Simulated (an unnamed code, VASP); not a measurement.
# One calculation of Ti, two programs

```
CELL_PARAMETERS angstrom
4.19940 0.00000 0.00000
-2.09970 3.63678 0.00000
0.00000 0.00000 26.49646
ATOMIC_POSITIONS crystal
Ti 0.33333 0.66667 0.30293
Ti 0.66667 0.33333 0.30293
Ti 0.00000 0.00000 0.25222
```

Alike in both runs: functional PBE; k mesh 12 × 12 × 1; occupations gaussian, width 0.1 eV; no spin polarisation.

The unnamed code relaxed the structure, and its values are those at the end. VASP's run is a single point on that final structure, the one shown.

```csv
,VASP,unnamed code
version,VASP 6.6.1,unnamed code
potentials or method,"VASP PAW PBE potentials, release 64 (Ti_sv)","scalar-relativistic, plane waves, PAW"
plane-wave cutoff (eV),520,420
valence electrons in the cell,36,36
```

```tsv
	VASP	unnamed code	unnamed code less VASP
gap on the k mesh at the Fermi level (eV)	none	none	-
rms of the force components (eV/Å)	0.009	0.000	-0.0090
```

A gap of «none» marks a metal or a gap that the smearing closes. With one functional, cell and mesh, what is left measures potentials, basis and numerics. The unnamed code's warnings: slab cell height set.

Cost of the runs:

- unnamed code: 164 s of wall time on 1 thread of an Intel Xeon at 2.5 GHz (Skylake/Cascade Lake), started by `dft run input.yaml --threads 1 --pin off --max-ram 2560MiB --backend cpu --events-out ev --progress --plain --runs-dir out`.

Each run was timed once on a host shared with other jobs, which can slow it. The unnamed code's time covers its whole relaxation, of 5 steps. The unnamed code was a development build. These times show the scale of the cost.
